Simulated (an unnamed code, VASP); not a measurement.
One calculation of Be, two programs

```
Be
1.0
     2.02565    0.00000    0.00000
     0.00000    2.02565    0.00000
     0.00000    0.00000    2.02565
Be
1
Cartesian
  0.0000 0.0000 0.0000
```

Alike in both runs: task relaxation of cell and atoms; functional PBEsol; k mesh 8 × 8 × 8; occupations gaussian, width 0.1 eV; no spin polarisation.

|  | VASP | unnamed code |
| --- | --- | --- |
| version | VASP 6.6.1 | unnamed code |
| potentials or method | VASP PAW PBE potentials, release 64 (Be), cutoff 600 eV | scalar-relativistic, plane waves, PAW |
| valence electrons in the cell | 2 | 2 |

|  | VASP | unnamed code | unnamed code less VASP |
| --- | --- | --- | --- |
| gap on the k mesh at the Fermi level, each at its own relaxed structure (eV) | none | none | - |
| relaxed volume (Å³/atom) | 10.11 | 10.03 | -0.083 |
| relaxed length of the cell vector where the two differ most in proportion (Å) | 2.162 | 2.156 | -0.0059 |

VASP's potentials were made for PBE, not for PBEsol. A gap of «none» marks a metal or a gap that the smearing closes.

The k mesh is coarse, so the values compare programs but aren't converged. Noted on VASP's run: the volume moved by over 15 %.
